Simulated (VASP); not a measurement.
# SnSe2 in VASP: single point with LDA

Aim: the single point of SnSe2 with LDA.

All numbers are computed with VASP 6.6.1; they aren't measurements. Logs are shortened: lines on timing, memory, paths and dates and some standing lists are left out, and cuts for length are marked.

### Step 1. The cell of the first run

The cell holds a sheet with vacuum, 3 atoms: a = 3.850 Å, b = 3.850 Å, c = 17.180 Å, α = 90.00°, β = 90.00°, γ = 120.00°.

### Step 2. Single point, LDA

INCAR

```
SYSTEM = SnSe2
PREC = Accurate
ENCUT = 400
EDIFF = 1E-6
ISMEAR = 0
SIGMA = 0.03
LREAL = .False.
LASPH = .True.
NELM = 120
ALGO = Normal
ISIF = 2
LWAVE = .False.
LCHARG = .True.
LDIPOL = .True.
IDIPOL = 3
DIPOL = 0.5 0.5 0.500
GGA = CA
LELF = .True.
LVHAR = .True.
LVACPOTAV = .True.
NBANDS = 20
GGA_COMPAT = .False.
NELMDL = -8
```

KPOINTS

```
Automatic mesh
0
Gamma
  12 12 1
  0 0 0
```

POSCAR

```
SnSe2
1.0
    3.8500000000      0.0000000000      0.0000000000
   -1.9250000000      3.3341978046      0.0000000000
    0.0000000000      0.0000000000     17.1800000000
Se Sn
2 1
Direct
    0.3333330000      0.6666670000      0.4074505239
    0.6666670000      0.3333330000      0.5925494761
    0.0000000000      0.0000000000      0.5000000000
```

Potentials or basis: VASP PAW LDA potentials, release 64 (Se, Sn_d).

Started as:

```sh
cat potpaw_LDA.64/Se/POTCAR potpaw_LDA.64/Sn_d/POTCAR > POTCAR
mpirun -np 1 vasp_std > vasp.out
```

OUTCAR:

```text
SYSTEM = SnSe2
   PREC = Accurate
   ENCUT = 400
   EDIFF = 1E-6
   ISMEAR = 0
   LREAL = .False.
   LASPH = .True.
   NELM = 120
   ISIF = 2
   GGA = CA
   NELMDL = -8

 ion  position               nearest neighbor table
   1  0.333  0.667  0.407-   3 2.73   3 2.73   3 2.73
   2  0.667  0.333  0.593-   3 2.73   3 2.73   3 2.73
   3  0.000  0.000  0.500-   1 2.73   2 2.73   2 2.73   1 2.73   2 2.73   1 2.73

  LATTYP: Found a hexagonal cell.
 ALAT       =     3.8500000000
 C/A-ratio  =     4.4623376623

  Lattice vectors:

 A1 = (   3.8500000000,   0.0000000000,   0.0000000000)
 A2 = (  -1.9250000000,   3.3341978046,   0.0000000000)
 A3 = (   0.0000000000,   0.0000000000,  17.1800000000)

Analysis of symmetry for initial positions (statically):
=====================================================================
 Subroutine PRICEL returns:
 Original cell was already a primitive cell.

 Routine SETGRP: Setting up the symmetry group for a
 hexagonal supercell.

 Subroutine GETGRP returns: Found 12 space group operations
 (whereof 12 operations were pure point group operations)
 out of a pool of 24 trial point group operations.

The static configuration has the point symmetry D_3d.

Analysis of symmetry for dynamics (positions and initial velocities):
=====================================================================
 Subroutine PRICEL returns:
 Original cell was already a primitive cell.

 Routine SETGRP: Setting up the symmetry group for a
 hexagonal supercell.

 Subroutine GETGRP returns: Found 12 space group operations
 (whereof 12 operations were pure point group operations)
 out of a pool of 24 trial point group operations.

The dynamic configuration has the point symmetry D_3d.

 Subroutine INISYM returns: Found 12 space group operations
 (whereof 12 operations are pure point group operations),
 and found     1 'primitive' translations

----------------------------------------------------------------------------------------

                                     Primitive cell

  volume of cell :     220.5338

  direct lattice vectors                    reciprocal lattice vectors
     3.850000000  0.000000000  0.000000000     0.259740260  0.149961109  0.000000000
    -1.925000000  3.334197805  0.000000000     0.000000000  0.299922218  0.000000000
     0.000000000  0.000000000 17.180000000     0.000000000  0.000000000  0.058207218

  length of vectors
     3.850000000  3.850000000 17.180000000     0.299922218  0.299922218  0.058207218

  position of ions in fractional coordinates (direct lattice)
     0.333333000  0.666667000  0.407450524
     0.666667000  0.333333000  0.592549476
     0.000000000  0.000000000  0.500000000

  ion indices of the primitive-cell ions
   primitive index   ion index
                 1           1
                 2           2
                 3           3

----------------------------------------------------------------------------------------

 KPOINTS: Automatic mesh

Automatic generation of k-mesh.
 Grid dimensions read from file:
 generate k-points for:   12   12    1

 Generating k-lattice:

  Cartesian coordinates                     Fractional coordinates (reciprocal lattice)
     0.021645022  0.012496759  0.000000000     0.083333333  0.000000000  0.000000000
     0.000000000  0.024993518  0.000000000     0.000000000  0.083333333  0.000000000
     0.000000000  0.000000000  0.058207218     0.000000000  0.000000000  1.000000000

  Length of vectors
     0.024993518  0.024993518  0.058207218

  Shift w.r.t. Gamma in fractional coordinates (k-lattice)
     0.000000000  0.000000000  0.000000000

 Subroutine IBZKPT returns following result:
 ===========================================

 Found     19 irreducible k-points:

 Following reciprocal coordinates:
            Coordinates               Weight
  0.000000  0.000000  0.000000      1.000000
  0.083333 -0.000000  0.000000      6.000000
  0.166667 -0.000000  0.000000      6.000000
  0.250000  0.000000  0.000000      6.000000
  0.333333  0.000000  0.000000      6.000000
  0.416667 -0.000000  0.000000      6.000000
[... 11 lines left out ...]
  0.333333  0.250000  0.000000     12.000000
  0.333333  0.333333  0.000000      2.000000
   k-points           NKPTS =     19   k-points in BZ     NKDIM =     19   number of bands    NBANDS=     20
   number of dos      NEDOS =    301   number of ions     NIONS =      3
   total plane-waves  NPLWV =  87808
   dimension x,y,z NGX =    28 NGY =   28 NGZ =  112
   dimension x,y,z NGXF=    56 NGYF=   56 NGZF=  224
   ions per type =               2   1
   NGX,Y,Z   is equivalent  to a cutoff of  12.09, 12.09, 10.84 a.u.
   NGXF,Y,Z  is equivalent  to a cutoff of  24.18, 24.18, 21.68 a.u.
 SYSTEM =  SnSe2
   PREC   = accura    normal or accurate (medium, high low for compatibility)
   ISTART =      0    job   : 0-new  1-cont  2-samecut
   ICHARG =      2    charge: 1-file 2-atom 10-const
   ISPIN  =      1    spin polarized calculation?
   LNONCOLLINEAR =      F non collinear calculations
   LSORBIT =      F    spin-orbit coupling
   LASPH  =      T    aspherical Exc in radial PAW
   ENCUT  =  400.0 eV  29.40 Ry    5.42 a.u.   6.28  6.28 28.02*2*pi/ulx,y,z
   NELM   =    120;   NELMIN=  2; NELMDL= -8     # of ELM steps
   EDIFF  = 0.1E-05   stopping-criterion for ELM
   LREAL  =      F    real-space projection
   EDIFFG = 0.1E-04   stopping-criterion for IOM
   NSW    =      0    number of steps for IOM
   IBRION =     -1    ionic relax: 0-MD 1-quasi-New 2-CG
   NFREE  =      0    steps in history (QN), initial steepest desc. (CG)
   ISIF   =      2    stress and relaxation
   ISYM   =      2    0-nonsym 1-usesym 2-fastsym
   POTIM  = 0.5000    time-step for ionic-motion
   TEBEG  =    0.0;   TEEND  =   0.0 temperature during run
   PSTRESS=    0.0 pullay stress
   NELECT =      26.0000    total number of electrons
   NUPDOWN=      -1.0000    fix difference up-down
   EMIN   =  10.00;   EMAX   =-10.00  energy-range for DOS
   EFERMI =   0.00;   METHOD = LEGACY
   ISMEAR =     0;   SIGMA  =   0.03  broadening in eV -4-tet -1-fermi 0-gaus
   EFERMI_NEDOS =   21; number of points for ismear=-14 and -15
   IALGO  =     38    algorithm
   IMIX   =      4    mixing-type and parameters
     AMIX     =   0.40;   BMIX     =  1.00
     AMIX_MAG =   1.60;   BMIX_MAG =  1.00
  volume/ion in A,a.u.               =      73.51       496.08
  Fermi-wavevector in a.u.,A,eV,Ry     =   0.802739  1.516956  8.767450  0.644389
  Thomas-Fermi vector in A             =   1.910473
   LORBIT       =      0    0 simple, 1 ext, 2 COOP (PROOUT), +10 PAW based schemes
   GGA     = CA    functional components
   LHFCALC =     F    Hartree Fock is set to
   AEXX    =    0.0000 exact exchange contribution
   IVDW    =     0    specifies the selected vdW correction
   LEPSILON=     F    determine dielectric tensor
   LRPA    =     F    only Hartree local field effects (RPA)
 non-spin polarized calculation
 Gauss-broadening in eV      SIGMA  =   0.03
  energy-cutoff  :      400.00
  volume of cell :      220.53
 maximum number of plane-waves:      4029
 NGX is ok and might be reduce to    28

 number of electron      26.0000023 magnetization

 dipolmoment           0.000000      0.000000     -0.000000 electrons x Angstroem

 Free energy of the ion-electron system (eV)
  ---------------------------------------------------
  ext. energy  EPLUGINS =         0.00000000
  ---------------------------------------------------
  free energy    TOTEN  =       -13.59112893 eV

  energy without entropy =      -13.59112893  energy(sigma->0) =      -13.59112893

 E-fermi :  -2.4470     XC(G=0):  -4.0716

 val. band max:       -2.6701051848   @ k =   0.1667  -0.0000   0.0000
 cond. band min:      -1.9788390294   @ k =   0.5000   0.0000   0.0000
 fundamental gap:      0.6912661554
 Fermi energy:        -2.4470454433

 k-point     1 :       0.0000    0.0000    0.0000
  band No.  band energies     occupation
      1     -23.7031      2.00000
      2     -23.7031      2.00000
      3     -23.6648      2.00000
      4     -23.6554      2.00000
      5     -23.6554      2.00000
      6     -16.1223      2.00000
[... 12 lines left out ...]
     19       3.2889      0.00000
     20       4.3320      0.00000

 k-point     2 :       0.0833   -0.0000    0.0000
  band No.  band energies     occupation
      1     -23.7057      2.00000
      2     -23.7007      2.00000
      3     -23.6631      2.00000
      4     -23.6570      2.00000
      5     -23.6552      2.00000
      6     -16.0572      2.00000
[... 12 lines left out ...]
     19       3.3333      0.00000
     20       4.4808      0.00000

 k-point     3 :       0.1667   -0.0000    0.0000
  band No.  band energies     occupation
      1     -23.7134      2.00000
      2     -23.6946      2.00000
      3     -23.6624      2.00000
      4     -23.6568      2.00000
      5     -23.6541      2.00000
      6     -15.8668      2.00000
[... 12 lines left out ...]
     19       3.6714      0.00000
     20       4.6436      0.00000

 k-point     4 :       0.2500    0.0000    0.0000
  band No.  band energies     occupation
      1     -23.7251      2.00000
      2     -23.6880      2.00000
      3     -23.6675      2.00000
      4     -23.6508      2.00000
      5     -23.6492      2.00000
      6     -15.5679      2.00000
[... 314 lines left out ...]
 k-point    18 :       0.3333    0.2500    0.0000
  band No.  band energies     occupation
      1     -23.7285      2.00000
      2     -23.7037      2.00000
      3     -23.6629      2.00000
      4     -23.6495      2.00000
      5     -23.6349      2.00000
      6     -14.4586      2.00000
[... 12 lines left out ...]
     19       5.7154      0.00000
     20       5.8825      0.00000

 k-point    19 :       0.3333    0.3333    0.0000
  band No.  band energies     occupation
      1     -23.7165      2.00000
      2     -23.7165      2.00000
      3     -23.6553      2.00000
      4     -23.6553      2.00000
      5     -23.6360      2.00000
      6     -14.2831      2.00000
[... 12 lines left out ...]
     19       5.9373      0.00000
     20       5.9582      0.00000

------------------------ aborting loop because EDIFF is reached ----------------------------------------

  FORCE on cell =-STRESS in cart. coord.  units (eV):
  Direction    XX          YY          ZZ          XY          YZ          ZX
  --------------------------------------------------------------------------------------
  -------------------------------------------------------------------------------------
  Total       -1.7059112     -1.7059112     -1.0971403      0.0000000      0.0000000     -0.0000000
  in kB      -12.3934368    -12.3934368     -7.9707189      0.0000000      0.0000000     -0.0000000
  external PRESSURE =     -10.9191975 kB  Pullay stress =       0.0000000 kB

 VOLUME and BASIS-vectors are now :
 -----------------------------------------------------------------------------
  energy-cutoff  :      400.00
  volume of cell :      220.53
      direct lattice vectors                 reciprocal lattice vectors
     3.850000000  0.000000000  0.000000000     0.259740260  0.149961109  0.000000000
    -1.925000000  3.334197805  0.000000000     0.000000000  0.299922218  0.000000000
     0.000000000  0.000000000 17.180000000     0.000000000  0.000000000  0.058207218

 POSITION                                       TOTAL-FORCE (eV/Angst)
 -----------------------------------------------------------------------------------
     -0.00000      2.22280      7.00000        -0.000000      0.000000      0.336170
      1.92500      1.11140     10.18000         0.000000     -0.000000     -0.336170
      0.00000      0.00000      8.59000        -0.000000      0.000000     -0.000000
 -----------------------------------------------------------------------------------
    total drift:                               -0.000000      0.000000      0.000000

  FREE ENERGIE OF THE ION-ELECTRON SYSTEM (eV)
  ---------------------------------------------------
  free  energy   TOTEN  =       -13.5911289274 eV

  energy  without entropy=      -13.5911289274  energy(sigma->0) =      -13.59112893

 vacuum level on the upper side and lower side of the slab         3.589         3.589
```

It took 92 s on 1 thread of Intel Xeon 8481C, shared host; peak memory 0.24 GiB.

Results:

```
Free energy            : -13.5911 eV
Largest force          : 0.336 eV/Å
Band gap on the k mesh : 0.69 eV (least direct gap 1.01 eV)
```

Forces on the atoms (eV/Å):
```
Se   0.000  0.000  0.336
Se   0.000  0.000 -0.336
Sn   0.000  0.000  0.000
```

Caveat: semilocal functionals underestimate gaps, and a narrow one can read as zero; spin-orbit coupling is left out, which moves the levels of the heavy elements.
